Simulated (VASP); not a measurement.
CsAs2:

```
CELL_PARAMETERS angstrom
4.35462 0.00000 0.00000
-2.17731 3.77121 0.00000
0.00000 0.00000 6.17049
ATOMIC_POSITIONS crystal
Cs 0.00000 0.00000 0.50000
As 0.66667 0.33333 0.06744
As 0.33333 0.66667 0.93256
```

The cell was generated, and may not be a known phase.

* Program: VASP 6.6.1
* Task: relaxation of cell and atoms
* Functional: PBE
* Potentials or basis: VASP PAW PBE potentials, release 64 (Cs_sv, As)
* Cutoff: 600 eV
* k mesh: 12 × 12 × 8
* Occupations: gaussian, width 0.1 eV
* Spin: no spin polarisation

At the start: pressure 0.0 GPa; volume 33.78 Å³/atom.

Where does the relaxation end?

Over 32 steps the energy falls by 68.6 meV/atom and the volume is 34.77 Å³/atom (+2.9 %); space group P-3m1 (No. 164, to 0.1 Å) before, P6/mmm (No. 191, to 0.1 Å).

Step by step:
```tsv
step	energy change (eV)	largest force (eV/Å)	pressure (GPa)	volume (Å³)
1	0.0000	0.0874	0.04	101.33
2	-0.0010	0.0762	0.02	101.44
3	-0.0035	0.0778	-0.04	101.77
4	-0.0099	0.1723	-0.14	102.41
5	-0.0311	0.2876	-0.41	103.64
6	-0.0853	0.5862	-0.96	105.90
7	0.0908	0.0030	-2.30	109.52
8	-0.0798	0.5280	-1.27	106.62
9	-0.0799	0.5259	-1.27	106.62
10	-0.0803	0.5200	-1.28	106.65
11	-0.0810	0.5087	-1.30	106.70
12	-0.0820	0.4881	-1.33	106.80
13	-0.0824	0.4529	-1.40	107.00
14	-0.0840	0.4501	-1.38	106.95
15	-0.0885	0.4415	-1.34	106.77
16	-0.0972	0.4245	-1.24	106.43
17	-0.1133	0.3909	-1.04	105.74
18	-0.1404	0.3238	-0.62	104.38
19	-0.1731	0.1967	0.29	101.68
20	-0.1504	0.0077	2.45	96.39
21	-0.1786	0.1274	0.92	99.99
22	-0.1860	0.1100	0.77	100.64
23	-0.2008	0.0613	0.34	102.58
24	-0.2010	0.0198	-0.39	106.49
25	-0.2056	0.0167	-0.06	104.57
26	-0.2056	0.0186	-0.03	104.48
27	-0.2056	0.0165	-0.02	104.44
28	-0.2057	0.0105	0.01	104.31
29	-0.2057	0.0013	0.09	104.05
30	-0.2057	0.0062	0.04	104.22
31	-0.2058	0.0040	0.03	104.25
32	-0.2058	0.0003	0.00	104.31
```

Final structure:
```
CELL_PARAMETERS angstrom
4.54958 0.00000 0.00000
-2.27479 3.94005 0.00000
0.00000 0.00000 5.81913
ATOMIC_POSITIONS crystal
Cs 0.00000 0.00000 0.50000
As 0.66667 0.33333 0.99998
As 0.33333 0.66667 0.00002
```

Caveat: an odd number of electrons without spin polarisation forces a metal; a magnetic or distorted state may lie lower.

Cost: the PBE cell relaxation behind this (3 atoms in its input) took 28 min on one MPI rank of Intel Xeon Platinum 8488C (Sapphire Rapids). Launch command: `mpirun -np 1 vasp_std > vasp.out`. The host was shared, so the time is rough.
